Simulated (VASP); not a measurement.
The system is Ta2SiO3.

```xyz
6
Lattice="3.9080 0.0000 0.0000 0.0000 3.9080 0.0000 0.0000 0.0000 5.5584" Properties=species:S:1:pos:R:3 pbc="T T T"
Ta    1.9540    1.9540    0.0000
Ta    1.9540    1.9540    2.7792
Si    0.0000    0.0000    2.7792
O     1.9540    0.0000    2.7792
O     0.0000    1.9540    2.7792
O     0.0000    0.0000    0.0000
```

The cell was generated, and may not be a known phase.

```yaml
Program: VASP 6.6.1
Task: relaxation of cell and atoms
Functional: PBE
Potentials_or_basis: VASP PAW PBE potentials, release 64 (Ta_pv, Si, O)
Cutoff: 600 eV
k_mesh: 3 × 3 × 2
Occupations: gaussian, width 0.15 eV
Spin: no spin polarisation
```

At the start: pressure 18.6 GPa; volume 14.15 Å³/atom.

Problem. Where does the relaxation end?

Solution. Over 6 steps the energy falls by 98.9 meV/atom and the volume is 15.80 Å³/atom (+11.7 %); space group P4/mmm (No. 123, to 0.1 Å) before and after.

Step by step:
| step | energy change (eV) | largest force (eV/Å) | pressure (GPa) | volume (Å³) |
| --- | --- | --- | --- | --- |
| 1 | 0.0000 | 0.0000 | 18.57 | 84.89 |
| 2 | 0.0243 | 0.0000 | -12.72 | 106.54 |
| 3 | -0.5886 | 0.0000 | -0.04 | 94.81 |
| 4 | -0.5889 | 0.0000 | 0.28 | 94.59 |
| 5 | -0.5888 | 0.0000 | 0.57 | 94.39 |
| 6 | -0.5931 | 0.0000 | 0.34 | 94.82 |

Final structure:
```
CELL_PARAMETERS angstrom
4.08404 0.00000 0.00000
0.00000 4.08404 0.00000
0.00000 0.00000 5.68499
ATOMIC_POSITIONS crystal
Ta 0.50000 0.50000 0.00000
Ta 0.50000 0.50000 0.50000
Si 0.00000 0.00000 0.50000
O 0.50000 0.00000 0.50000
O 0.00000 0.50000 0.50000
O 0.00000 0.00000 0.00000
```

Caveat: the k points lie up to 0.55 Å⁻¹ apart in the final cell, too coarse for converged energies and pressures of a metal.

Timing: the PBE cell relaxation behind this (6 atoms in its input) took 2.8 min (wall time) on one MPI rank of Intel Xeon 8481C. The command was `mpirun -np 1 vasp_std > vasp.out`. The host was shared with other jobs, which can slow a run.
